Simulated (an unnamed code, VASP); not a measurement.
## Li4NbO4 in VASP and in the unnamed code

```
CELL_PARAMETERS angstrom
-3.86644 3.86644 1.66674
3.86644 -3.86644 1.66674
3.86644 3.86644 -1.66674
ATOMIC_POSITIONS crystal
Li 0.33637 0.15880 0.49517
Li 0.84120 0.33637 0.17756
Li 0.15880 0.66363 0.82244
Li 0.66363 0.84120 0.50483
Nb 0.00000 0.00000 0.00000
O 0.75729 0.07819 0.83548
O 0.92181 0.75729 0.67910
O 0.07819 0.24271 0.32090
O 0.24271 0.92181 0.16452
```

Alike in both runs: task relaxation of cell and atoms; functional PBEsol; k mesh 6 × 6 × 6; occupations gaussian, width 0.1 eV; no spin polarisation.

```csv
,VASP,unnamed code
version,VASP 6.6.1,unnamed code
potentials or method,"VASP PAW PBE potentials, release 64 (Li_sv, Nb_sv, O)","scalar-relativistic, plane waves, PAW"
plane-wave cutoff (eV),750,420
valence electrons in the cell,49,49
```

|  | VASP | unnamed code | unnamed code less VASP |
| --- | --- | --- | --- |
| relaxed volume (Å³/atom) | 10.52 | 10.56 | +0.039 |
| relaxed length of the cell vector where the two differ most in proportion (Å) | 5.625 | 5.638 | +0.0136 |

VASP's potentials were made for PBE, not for PBEsol, and the unnamed code warns of the same on its side.

Run times:

|  | VASP | unnamed code |
| --- | --- | --- |
| wall time | not given | 6.8 s |
| run on | 1 core | 4 threads |
| processor | virtual AMD Turin | Arm Neoverse V2 |
| launch command | `mpirun -np 1 vasp_std > vasp.out` | `dft run input.yaml --threads 4 --pin off --max-ram 8192MiB --backend cpu --events-out ev --progress --plain --runs-dir out` |

Each time is that of a single run on a host shared with other jobs, which can slow it. The unnamed code's time covers its whole relaxation, of 4 steps. The unnamed code was a development build. These times show the scale of the cost.
